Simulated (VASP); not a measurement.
# Al14RuO24 (a cell with a defect) in VASP: single point with PBE

Aim: the single point of Al14RuO24 (a cell with a defect) with PBE.

Program: VASP 6.6.1. These are calculated values, not measurements. Logs are shortened: lines on timing, memory, paths and dates and some standing lists are left out, and cuts for length are marked.

**1. The cell of the first run**

The cell holds a defect, 39 atoms: a = 5.181 Å, b = 10.361 Å, c = 10.361 Å, α = 55.29°, β = 55.29°, γ = 55.29°.

**2. Single point, PBE**

File INCAR:

```
PREC     = Accurate       # precision mode
ENCUT    = 520            # plane-wave cutoff, eV
EDIFF    = 1E-6           # SCF threshold, eV
ISMEAR   = -1             # smearing method
SIGMA    = 0.01           # smearing width, eV
LREAL    = Auto         
LASPH    = True           # aspherical terms in the spheres
NELM     = 120            # most SCF steps
ALGO     = Normal         # electronic algorithm
ISIF     = 2              # what is computed and relaxed
LWAVE    = False          # write WAVECAR
LCHARG   = False          # write CHGCAR
GGA      = PE             # functional
NBANDS   = 125            # bands
GGA_COMPAT= False
```

File KPOINTS:

```
Automatic mesh
0
Gamma
  1 1 1
  0.25 0.25 0.25
```

File POSCAR:

```
Al14RuO24
1.0
    2.4039417622      1.3879164235      4.3742070937
   -4.8078835245      2.7758328471      8.7484141875
    0.0000000000     -5.5516656942      8.7484141875
Ru Al O
1 14 24
Direct
    0.6470969961      0.3344238377      0.3344166647
    0.1466207001      0.0751693094      0.0763536972
    0.3715792727      0.1665784170      0.1731414958
    0.6414613317      0.3276611858      0.8193123340
    0.8509861522      0.4262157085      0.9229704510
    0.1435872652      0.0700928766      0.5750129247
    0.3452935231      0.1683123080      0.6932231484
    0.6506636803      0.8146863838      0.3282350386
    0.8541004712      0.9201053708      0.4291126890
    0.1281803135      0.5754934909      0.0854122747
    0.3304364143      0.6913628460      0.1668893547
    0.6557457451      0.8205597078      0.8224205284
    0.8538478855      0.9247285309      0.9264949582
    0.1757892950      0.5683948754      0.5753272993
    0.3622346131      0.6695484361      0.6802932684
    0.4437130163      0.0280500589      0.3767281755
    0.9565213566      0.1175236766      0.2815988006
    0.0664186109      0.3668445975      0.2152094788
    0.7551560098      0.2208511030      0.0263574041
    0.3023459101      0.2686273889      0.4468663402
    0.5606670938      0.4755572619      0.1210991729
    0.4463139427      0.0245952603      0.8808396923
    0.9493462234      0.1277981232      0.7720521646
    0.0577866339      0.3740489546      0.7183220913
    0.7399211880      0.2066849927      0.5440601310
    0.2490336348      0.2754090852      0.9733113634
    0.5296740615      0.4769866626      0.6392596868
    0.4185758575      0.5407211950      0.3660073845
    0.9523841721      0.6389529760      0.2613505075
    0.0519691874      0.8813042476      0.2213089108
    0.7450318835      0.7216652528      0.0291087904
    0.2502546662      0.7775111491      0.4739080296
    0.5608548295      0.9713088376      0.1250562156
    0.4367862457      0.5267621228      0.8848401209
    0.9333318703      0.6252417266      0.7813635359
    0.0560589276      0.8720211013      0.7237055900
    0.7582566979      0.7202829281      0.5285583221
    0.2532882862      0.7852105111      0.9637709264
    0.5491491155      0.9736017280      0.6255567420
```

Potentials or basis: VASP PAW PBE potentials, release 64 (Ru_pv, Al, O).

Started as:

```
$ cat potpaw_PBE.64/Ru_pv/POTCAR potpaw_PBE.64/Al/POTCAR potpaw_PBE.64/O/POTCAR > POTCAR
$ mpirun -np 1 vasp_std > vasp.out
```

OUTCAR:

```text
PREC = Accurate
   ENCUT = 520
   EDIFF = 1E-6
   ISMEAR = -1
   LREAL = Auto
   LASPH = True
   NELM = 120
   ISIF = 2
   GGA = PE

 ion  position               nearest neighbor table
   1  0.647  0.334  0.334-  20 1.77  28 1.88  18 1.91  25 1.97  21 1.98  17 2.05   7 2.90  11 2.90
                             3 2.94  14 3.36
   2  0.147  0.075  0.076-  30 1.84  19 1.87  22 1.87  26 1.95  17 1.97  33 2.00   3 2.63   5 2.82
                             9 2.83  13 2.84   7 3.14  11 3.17   3 3.19
   3  0.372  0.167  0.173-  19 1.85  16 1.87  18 1.87  33 1.91  26 2.00  17 2.00   2 2.63   8 2.82
                             4 2.83   1 2.94   2 3.19   6 3.28  10 3.35
   4  0.641  0.328  0.819-  27 1.77  26 1.88  23 1.89  24 2.00  34 2.03  19 2.04   5 2.69  15 2.73
                             7 2.81   3 2.83   5 3.23  13 3.28
   5  0.851  0.426  0.923-  35 1.85  21 1.88  26 1.90  34 1.95  19 1.98  24 2.00   4 2.69  14 2.80
                             2 2.82  10 2.91   4 3.23  12 3.23
   6  0.144  0.070  0.575-  25 1.83  16 1.85  36 1.86  23 1.98  39 1.99  20 2.06   7 2.78  13 2.81
                             9 2.84   7 3.24  15 3.26   3 3.28
   7  0.345  0.168  0.693-  22 1.80  25 1.83  24 1.85  23 1.93  39 2.00  20 2.24   6 2.78  12 2.78
                             4 2.81   1 2.90   2 3.14   6 3.24  14 3.28
   8  0.651  0.815  0.328-  29 1.79  32 1.85  33 1.91  37 1.99  30 2.04  16 2.06   9 2.69  11 2.73
                            15 2.81   3 2.82   9 3.25  13 3.27
   9  0.854  0.920  0.429-  32 1.86  17 1.89  39 1.89  37 1.94  30 1.96  16 2.00   8 2.69   2 2.83
                            14 2.83   6 2.84  12 3.22   8 3.25
  10  0.128  0.575  0.085-  29 1.84  31 1.86  18 1.89  34 1.90  21 2.02  38 2.07  11 2.62  13 2.80
[... 21 lines left out ...]
  26  0.249  0.275  0.973-   4 1.88   5 1.90   2 1.95   3 2.00
  27  0.530  0.477  0.639-   4 1.77  14 1.84  15 1.87
  28  0.419  0.541  0.366-  11 1.87   1 1.88  14 1.89
  29  0.952  0.639  0.261-   8 1.79  10 1.84  11 1.87
  30  0.052  0.881  0.221-  11 1.84   2 1.84   9 1.96   8 2.04
  31  0.745  0.722  0.029-  10 1.86  11 1.88  12 1.98  13 2.00
  32  0.250  0.778  0.474-   8 1.85   9 1.86  14 1.96  15 2.03
  33  0.561  0.971  0.125-  13 1.87   3 1.91   8 1.91   2 2.00
  34  0.437  0.527  0.885-  15 1.88  10 1.90   5 1.95   4 2.03
  35  0.933  0.625  0.781-  12 1.82   5 1.85  14 2.00  15 2.05
  36  0.056  0.872  0.724-   6 1.86  15 1.90  12 1.96  13 1.99
  37  0.758  0.720  0.529-  15 1.89   9 1.94  14 1.96   8 1.99
  38  0.253  0.785  0.964-  13 1.84  12 1.85  11 1.93  10 2.07
  39  0.549  0.974  0.626-   9 1.89  12 1.89   6 1.99   7 2.00

  LATTYP: Found a base centered monoclinic cell.
 ALAT       =    14.1357249094
 B/A-ratio  =     0.6802457681
 C/A-ratio  =     0.3664920514
 COS(beta)  =    -0.1016821369

  Lattice vectors:

 A1 = (   7.2118252867,  -1.3879164236,  -4.3742070938)
 A2 = (   2.4039417622,   6.9395821177,  -4.3742070938)
 A3 = (   2.4039417622,   1.3879164235,   4.3742070937)

Analysis of symmetry for initial positions (statically):
=====================================================================
 Subroutine PRICEL returns:
 Original cell was already a primitive cell.

 Routine SETGRP: Setting up the symmetry group for a
 base centered monoclinic supercell.

 Subroutine GETGRP returns: Found  1 space group operations
 (whereof  1 operations were pure point group operations)
 out of a pool of  4 trial point group operations.

The static configuration has the point symmetry C_1 .

Analysis of symmetry for dynamics (positions and initial velocities):
=====================================================================
 Subroutine PRICEL returns:
 Original cell was already a primitive cell.

 Routine SETGRP: Setting up the symmetry group for a
 base centered monoclinic supercell.

 Subroutine GETGRP returns: Found  1 space group operations
 (whereof  1 operations were pure point group operations)
 out of a pool of  4 trial point group operations.

The dynamic configuration has the point symmetry C_1 .

 Subroutine INISYM returns: Found  1 space group operations
 (whereof  1 operations are pure point group operations),
 and found     1 'primitive' translations

----------------------------------------------------------------------------------------

                                     Primitive cell

  volume of cell :     350.2659

  direct lattice vectors                    reciprocal lattice vectors
     2.403941762  1.387916424  4.374207094     0.207991728  0.120084080  0.076204287
[... 53 lines left out ...]
                 5           5
                 6           6
[... 31 lines left out ...]
                38          38
                39          39

----------------------------------------------------------------------------------------

 KPOINTS: Automatic mesh

Automatic generation of k-mesh.
 Grid dimensions read from file:
 generate k-points for:    1    1    1

 Generating k-lattice:

  Cartesian coordinates                     Fractional coordinates (reciprocal lattice)
     0.207991728  0.120084080  0.076204287     1.000000000  0.000000000  0.000000000
    -0.103995864  0.060042040  0.038102144     0.000000000  1.000000000 -0.000000000
    -0.000000000 -0.120084080  0.038102144    -0.000000000 -0.000000000  1.000000000

  Length of vectors
     0.251967931  0.125983966  0.125983966

  Shift w.r.t. Gamma in fractional coordinates (k-lattice)
     0.250000000  0.250000000  0.250000000

 Subroutine IBZKPT returns following result:
 ===========================================

 Found      1 irreducible k-points:

 Following reciprocal coordinates:
            Coordinates               Weight
  0.250000  0.250000  0.250000      2.000000
   k-points           NKPTS =      1   k-points in BZ     NKDIM =      1   number of bands    NBANDS=    125
   number of dos      NEDOS =    301   number of ions     NIONS =     39
   total plane-waves  NPLWV = 256000
   dimension x,y,z NGX =    40 NGY =   80 NGZ =   80
   dimension x,y,z NGXF=    80 NGYF=  160 NGZF=  160
   ions per type =               1  14  24
   NGX,Y,Z   is equivalent  to a cutoff of  12.84, 12.84, 12.84 a.u.
   NGXF,Y,Z  is equivalent  to a cutoff of  25.67, 25.67, 25.67 a.u.
 SYSTEM =  unknown system
   PREC   = accura    normal or accurate (medium, high low for compatibility)
   ISTART =      0    job   : 0-new  1-cont  2-samecut
   ICHARG =      2    charge: 1-file 2-atom 10-const
   ISPIN  =      1    spin polarized calculation?
   LNONCOLLINEAR =      F non collinear calculations
   LSORBIT =      F    spin-orbit coupling
   LASPH  =      T    aspherical Exc in radial PAW
   ENCUT  =  520.0 eV  38.22 Ry    6.18 a.u.   9.63 19.27 19.27*2*pi/ulx,y,z
   NELM   =    120;   NELMIN=  2; NELMDL= -5     # of ELM steps
   EDIFF  = 0.1E-05   stopping-criterion for ELM
   LREAL  =      T    real-space projection
   EDIFFG = 0.1E-04   stopping-criterion for IOM
   NSW    =      0    number of steps for IOM
   IBRION =     -1    ionic relax: 0-MD 1-quasi-New 2-CG
   NFREE  =      0    steps in history (QN), initial steepest desc. (CG)
   ISIF   =      2    stress and relaxation
   ISYM   =      2    0-nonsym 1-usesym 2-fastsym
   POTIM  = 0.5000    time-step for ionic-motion
   TEBEG  =    0.0;   TEEND  =   0.0 temperature during run
   PSTRESS=    0.0 pullay stress
   NELECT =     200.0000    total number of electrons
   NUPDOWN=      -1.0000    fix difference up-down
   EMIN   =  10.00;   EMAX   =-10.00  energy-range for DOS
   EFERMI =   0.00;   METHOD = LEGACY
   ISMEAR =    -1;   SIGMA  =   0.01  broadening in eV -4-tet -1-fermi 0-gaus
   EFERMI_NEDOS =   21; number of points for ismear=-14 and -15
   IALGO  =     38    algorithm
   IMIX   =      4    mixing-type and parameters
     AMIX     =   0.40;   BMIX     =  1.00
     AMIX_MAG =   1.60;   BMIX_MAG =  1.00
  volume/ion in A,a.u.               =       8.98        60.61
  Fermi-wavevector in a.u.,A,eV,Ry     =   1.358164  2.566558 25.097435  1.844609
  Thomas-Fermi vector in A             =   2.485021
   LORBIT       =      0    0 simple, 1 ext, 2 COOP (PROOUT), +10 PAW based schemes
   GGA     = PE    functional components
   LHFCALC =     F    Hartree Fock is set to
   AEXX    =    0.0000 exact exchange contribution
   IVDW    =     0    specifies the selected vdW correction
   LEPSILON=     F    determine dielectric tensor
   LRPA    =     F    only Hartree local field effects (RPA)
 non-spin polarized calculation
  energy-cutoff  :      520.00
  volume of cell :      350.27
 maximum number of plane-waves:      9444
 NGX is ok and might be reduce to    40

 number of electron     199.9999996 magnetization

 Free energy of the ion-electron system (eV)
  ---------------------------------------------------
  ext. energy  EPLUGINS =         0.00000000
  ---------------------------------------------------
  free energy    TOTEN  =      -286.49966460 eV

  energy without entropy =     -286.49624291  energy(sigma->0) =     -286.49795376

 E-fermi :   6.5411     XC(G=0): -11.4789

 val. band max:        6.5004085666   @ k =   0.2500   0.2500   0.2500
 cond. band min:       6.5817279554   @ k =   0.2500   0.2500   0.2500
 fundamental gap:      0.0813193889
 Fermi energy:         6.5410682610

 k-point     1 :       0.2500    0.2500    0.2500
  band No.  band energies     occupation
      1     -38.8849      2.00000
      2     -37.9001      2.00000
      3     -37.7450      2.00000
      4     -13.4636      2.00000
      5     -12.7638      2.00000
      6     -12.5243      2.00000
[... 104 lines left out ...]
    111      14.9756      0.00000
    112      15.1343      0.00000
 [bands above 112 left out]

------------------------ aborting loop because EDIFF is reached ----------------------------------------

  FORCE on cell =-STRESS in cart. coord.  units (eV):
  Direction    XX          YY          ZZ          XY          YZ          ZX
  --------------------------------------------------------------------------------------
  -------------------------------------------------------------------------------------
  Total        8.3899289      8.3985393      7.5696378     -3.0942865     -1.0116423     -0.9090734
  in kB       38.3770001     38.4163855     34.6248452    -14.1538069     -4.6274285     -4.1582607
  external PRESSURE =      37.1394102 kB  Pullay stress =       0.0000000 kB

 VOLUME and BASIS-vectors are now :
 -----------------------------------------------------------------------------
  energy-cutoff  :      520.00
  volume of cell :      350.27
      direct lattice vectors                 reciprocal lattice vectors
     2.403941762  1.387916424  4.374207094     0.207991728  0.120084080  0.076204287
    -4.807883525  2.775832847  8.748414187    -0.103995864  0.060042040  0.038102144
     0.000000000 -5.551665694  8.748414187    -0.000000000 -0.120084080  0.038102144

 POSITION                                       TOTAL-FORCE (eV/Angst)
 -----------------------------------------------------------------------------------
     -0.05229     -0.03015      8.68183         0.091359      0.031105      0.048840
     -0.00894     -0.01174      1.96694         0.010516      0.008452     -0.009663
      0.09237      0.01689      4.59738         0.003119     -0.000068      0.003430
     -0.03332     -2.74872     12.84008         0.007052      0.003554     -0.005382
     -0.00347     -2.75982     15.52563        -0.005428     -0.017469      0.006688
      0.00818     -2.79843      6.27173        -0.016836      0.021028      0.008274
[... 31 lines left out ...]
     -3.16631     -2.81938     16.40875         0.001972     -0.001624     -0.000650
     -3.36084     -0.00815     16.39219         0.009830     -0.000656     -0.003844
 -----------------------------------------------------------------------------------
    total drift:                                0.013351      0.002886      0.013904

  FREE ENERGIE OF THE ION-ELECTRON SYSTEM (eV)
  ---------------------------------------------------
  free  energy   TOTEN  =      -286.4996646036 eV

  energy  without entropy=     -286.4962429093  energy(sigma->0) =     -286.49795376
```

It took 4 min on 1 thread of Intel Xeon 8481C, shared host; peak memory 0.55 GiB.

Results:

- Free energy: -286.4997 eV
- Pressure: 3.7 GPa
- Largest force: 0.115 eV/Å

Forces on the atoms (eV/Å):
```
Ru   0.091  0.031  0.049
Al   0.011  0.008 -0.010
Al   0.003  0.000  0.003
Al   0.007  0.004 -0.005
Al  -0.005 -0.017  0.007
Al  -0.017  0.021  0.008
Al   0.002  0.012 -0.007
Al  -0.001 -0.005 -0.009
Al  -0.011  0.002  0.015
Al   0.002 -0.016 -0.006
Al   0.018  0.006  0.014
Al  -0.007  0.005  0.002
Al  -0.019 -0.012  0.002
Al   0.019  0.026 -0.019
Al  -0.007  0.013  0.014
O    0.001  0.003  0.004
O    0.007  0.008 -0.003
O    0.010  0.001  0.018
O    0.006 -0.005  0.002
O   -0.042 -0.081 -0.069
O   -0.021  0.006 -0.014
O    0.003 -0.002  0.001
O   -0.018 -0.003  0.008
O   -0.002 -0.011  0.010
O    0.004  0.003 -0.009
O   -0.004 -0.007  0.014
O   -0.002 -0.007 -0.025
O   -0.040 -0.014  0.009
O    0.001  0.008 -0.001
O   -0.005 -0.004  0.008
O    0.003  0.001 -0.013
O   -0.002  0.011  0.011
O    0.012  0.010 -0.002
O   -0.009  0.014 -0.007
O    0.001  0.005 -0.002
O    0.002 -0.003  0.000
O   -0.001 -0.009  0.007
O    0.002 -0.002 -0.001
O    0.010 -0.001 -0.004
```

Stress tensor (GPa, compression positive):
```
 3.84 -1.42 -0.42
-1.42  3.84 -0.46
-0.42 -0.46  3.46
```

Caveat: the k points lie up to 1.22 Å⁻¹ apart, too coarse for converged energies, forces and pressures.
